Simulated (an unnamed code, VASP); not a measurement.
## SbS3 in VASP and in the unnamed code

```
Sb S
1.0
     3.78341    0.00000    0.00000
     0.00000    3.78341    0.00000
     0.00000    0.00000    8.46829
Sb S
1 3
Direct
  0.50000 0.50000 0.50000
  0.00000 0.00000 0.88683
  0.00000 0.00000 0.11317
  0.00000 0.00000 0.50000
```

Alike in both runs: task relaxation of cell and atoms; functional PBE; k mesh 12 × 12 × 6; occupations gaussian, width 0.1 eV; no spin polarisation.

|  | VASP | unnamed code |
| --- | --- | --- |
| version | VASP 6.6.1 | unnamed code |
| potentials or method | VASP PAW PBE potentials, release 64 (Sb, S) | scalar-relativistic, plane waves, PAW |
| plane-wave cutoff (eV) | 600 | 420 |
| valence electrons in the cell | 23 | 33 |

```tsv
	VASP	unnamed code	unnamed code less VASP
gap on the k mesh at the Fermi level, each at its own relaxed structure (eV)	none	none	-
relaxed volume (Å³/atom)	30.11	30.05	-0.060
relaxed length of the cell vector where the two differ most in proportion (Å)	8.535	8.503	-0.0329
```

A gap of «none» marks a metal or a gap that the smearing closes. VASP's potentials hold 23 valence electrons a cell and the unnamed code's 33, so a difference there can come from the potentials and not from the codes.

Neither program's run includes spin-orbit coupling.

Run times:

|  | VASP | unnamed code |
| --- | --- | --- |
| wall time | not given | 168 s |
| run on | 1 core | 1 thread |
| processor | AMD EPYC 7R13 (Zen 3) | Intel Xeon at 2.5 GHz (Skylake/Cascade Lake) |
| launch command | `mpirun -np 1 vasp_std > vasp.out` | `dft run input.yaml --threads 1 --pin off --max-ram 2560MiB --backend cpu --events-out ev --progress --plain --runs-dir out` |

Each time is that of a single run on a host shared with other jobs, which can slow it. The unnamed code's time covers its whole relaxation, of 5 steps. The unnamed code was a development build.
